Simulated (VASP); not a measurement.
Set up this calculation in VASP 6.6.1, as the native input.

| Item | Value |
| --- | --- |
| Task | single point |
| Functional | PBE |
| Potentials or basis | VASP PAW PBE potentials, release 64 (Pt, Sb) |
| Cutoff | 500 eV |
| k mesh | 12 × 12 × 12 |
| Occupations | gaussian, width 0.05 eV |
| Spin | no spin polarisation |
| Dipole correction | no |
| Further INCAR settings | ALGO = Normal; EDIFF = 1e-06; NBANDS = 14 |

The structure of SbPt lies in POSCAR:

```
SbPt
1.0
    0.0000000000      2.7184831508      2.7184831508
    2.7184831508      0.0000000000      2.7184831508
    2.7184831508      2.7184831508      0.0000000000
Pt Sb
1 1
Direct
    0.5000000000      0.5000000000      0.5000000000
    0.0000000000      0.0000000000      0.0000000000
```

These files were run (other wordings do the same):

INCAR

```
PREC = Accurate
ENCUT = 500
EDIFF = 1E-6
ISMEAR = 0
SIGMA = 0.05
LREAL = False
LASPH = True
NELM = 120
ALGO = Normal
ISIF = 2
LWAVE = False
LCHARG = True
GGA = PE
LELF = True
LVHAR = True
NBANDS = 14
GGA_COMPAT = False
```

KPOINTS

```
Automatic mesh
0
Gamma
  12 12 12
```

Potentials or basis: VASP PAW PBE potentials, release 64 (Pt, Sb).

Command:

```console
$ cat potpaw_PBE.64/Pt/POTCAR potpaw_PBE.64/Sb/POTCAR > POTCAR
$ mpirun -np 1 vasp_std > vasp.out
```

Results of the run:

The pressure is 8.2 GPa. The band gap on the k mesh is zero (an odd number of electrons rules out a gap without spin polarisation).

Caveat: the cell stands under pressure; spin-orbit coupling is left out, which moves the levels of the heavy elements; an odd number of electrons without spin polarisation forces a metal; a magnetic or distorted state may lie lower.

Wall time 60 s on 1 thread of Intel Xeon 8259CL, on a shared host, peak memory 0.18 GiB.
